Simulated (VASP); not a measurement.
Here is a VASP 6.6.1 calculation.

INCAR

```
  PREC = Accurate
  ENCUT = 400
  EDIFF = 1E-8
  ISMEAR = -1
  SIGMA = 0.03
  LREAL = False
  LASPH = True
  NELM = 120
  ALGO = Normal
  ISIF = 2
  LWAVE = False
  LCHARG = False
  GGA = CA
  LEFG = True
  NBANDS = 11
  GGA_COMPAT = False
```

The input KPOINTS:

```
regular mesh
0
Gamma
  13 13 13
```

POSCAR

```
Hf
1.0
    0.0666000000      2.2533000000      2.2533000000
    2.2533000000      0.0666000000      2.2533000000
    2.2533000000      2.2533000000      0.0666000000
Hf
1
Direct
    0.0000000000      0.0000000000      0.0000000000
```

Potentials or basis: VASP PAW LDA potentials, release 64 (Hf_pv).

Launch:

```sh
$ cat potpaw_LDA.64/Hf_pv/POTCAR > POTCAR
$ mpirun -np 1 vasp_std > vasp.out
```

(1) Estimate the pressure.

(2) What does it give for the band gap on the k mesh?

Results:

(1) -5.5 GPa.

(2) zero (bands 5 and 6 overlap by 1.54 eV).

Caveat: the cell differs from its parent crystal (equal xy, yz and zx shear strains of +3 %); the cell stands under tension; without QUAD_EFG the Cq values of the log hold for a quadrupole moment of 1 mb, not for the nuclei; spin-orbit coupling is left out, which moves the levels of the heavy elements.

Cost: the VASP run behind this took 28 s on one MPI rank of Intel Xeon (Emerald Rapids). The host was shared, so the time is rough.
